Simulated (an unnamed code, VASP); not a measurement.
One calculation of Nb, two programs

Contents of INCAR:

```
SYSTEM = Nb
ALGO = Normal
EDIFF = 1E-6
EDIFFG = -0.04
ENCUT = 600
GGA = PS
IBRION = 2
ISIF = 3
ISMEAR = 0
LASPH = .TRUE.
LCHARG = .FALSE.
LREAL = .FALSE.
LWAVE = .FALSE.
NELM = 100
NSW = 90
PREC = Accurate
SIGMA = 0.1
```

File KPOINTS:

```
k-points
0
G
  6 6 4
  0 0 0
```

POSCAR

```
Nb
1.0
    3.7323992355      0.0000000000      0.0000000000
   -1.8661996178      3.2323525551      0.0000000000
    0.0000000000      0.0000000000      6.1584587387
Nb
4
Direct
    0.3333333333      0.6666666667      0.4375000000
    0.6666666667      0.3333333333      0.9375000000
    0.6666666667      0.3333333333      0.5625000000
    0.3333333333      0.6666666667      0.0625000000
```

Input for the unnamed code:

```yaml
crystal:
  lattice:
    - [3.7323992355, 0.0, 0.0]
    - [-1.8661996178, 3.2323525551, 0.0]
    - [0.0, 0.0, 6.1584587387]
  atoms:
    - { symbol: Nb, position: [0.3333333333, 0.6666666667, 0.4375] }
    - { symbol: Nb, position: [0.6666666667, 0.3333333333, 0.9375] }
    - { symbol: Nb, position: [0.6666666667, 0.3333333333, 0.5625] }
    - { symbol: Nb, position: [0.3333333333, 0.6666666667, 0.0625] }
basis:
  ecutwfc: 420
kpoints:
  mp_grid: { grid: [6, 6, 4] }
hamiltonian:
  xc: pbesol
scf:
  occupations: { method: gaussian, width: 0.1 }
  lower_state_search: "off"
output:
  forces: true
  stress: true
  eigenvalues: true
relax:
  adjacent_minimum: "off"
  f_tol: 0.04
  max_steps: 70
  cell: { stress_tol: 0.4 }
```

Alike in both runs: task relaxation of cell and atoms; functional PBEsol; k mesh 6 × 6 × 4; occupations gaussian, width 0.1 eV; no spin polarisation.

|  | VASP | unnamed code |
| --- | --- | --- |
| version | VASP 6.6.1 | unnamed code |
| potentials or method | VASP PAW PBE potentials, release 64 (Nb_sv) | scalar-relativistic, plane waves, PAW |
| plane-wave cutoff (eV) | 600 | 420 |
| valence electrons in the cell | 52 | 52 |

The unnamed code gave:

- gap on the k mesh at the Fermi level, each at its own relaxed structure (eV): none
- relaxed volume (Å³/atom): 18.27
- relaxed length of the cell vector where the two differ most in proportion (Å): 10.469

**Question.** Which values does VASP return?

**Answer.** gap on the k mesh at the Fermi level, each at its own relaxed structure (eV): none; relaxed volume (Å³/atom): 18.49; relaxed length of the cell vector where the two differ most in proportion (Å): 9.187.

VASP's potentials were made for PBE, not for PBEsol. A gap of «none» marks a metal or a gap that the smearing closes. One of these differences is far larger than is usual between the two programs; its cause wasn't traced.
